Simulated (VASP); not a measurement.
Crystal: LiBeF3.

```
Li Be F
1.0
     3.61126    0.00000    0.00000
     0.00000    3.61126    0.00000
     0.00000    0.00000    3.61126
Li Be F
1 1 3
Direct
  0.50000 0.50000 0.50000
  0.00000 0.00000 0.00000
  0.00000 0.50000 0.50000
  0.50000 0.00000 0.50000
  0.50000 0.50000 0.00000
```

The cell was generated, and may not be a known phase.

```yaml
Program: VASP 6.6.1
Task: relaxation of cell and atoms
Functional: PBE
Potentials_or_basis: VASP PAW PBE potentials, release 64 (Li_sv, Be, F)
Cutoff: 750 eV
k_mesh: 6 × 6 × 6
Occupations: gaussian, width 0.1 eV
Spin: no spin polarisation
```

At the start: pressure -5.2 GPa; volume 9.42 Å³/atom.

**Question.** Where does the relaxation end?

**Answer.** Over 3 steps the energy falls by 9.4 meV/atom and the volume is 8.87 Å³/atom (-5.8 %); space group Pm-3m (No. 221, to 0.1 Å) before and after.

Step by step:
```
step  energy change (eV)  largest force (eV/Å)  pressure (GPa)  volume (Å³)
   1              0.0000                0.0000           -5.16        47.10
   2             -0.0434                0.0000           -1.54        45.06
   3             -0.0470                0.0000           -0.05        44.34
```

Final structure:
```yaml
crystal:
  lattice:
    - [3.53954, 0.00000, 0.00000]
    - [0.00000, 3.53954, 0.00000]
    - [0.00000, 0.00000, 3.53954]
  atoms:
    - { symbol: Li, position: [0.50000, 0.50000, 0.50000] }
    - { symbol: Be, position: [0.00000, 0.00000, 0.00000] }
    - { symbol: F, position: [0.00000, 0.50000, 0.50000] }
    - { symbol: F, position: [0.50000, 0.00000, 0.50000] }
    - { symbol: F, position: [0.50000, 0.50000, 0.00000] }
```

Time and hardware: the PBE cell relaxation behind this (5 atoms in its input) needed 57 s of wall time on one MPI rank of Intel Xeon 8481C. The command was `mpirun -np 1 vasp_std > vasp.out`. The host was shared with other jobs, which can slow a run.
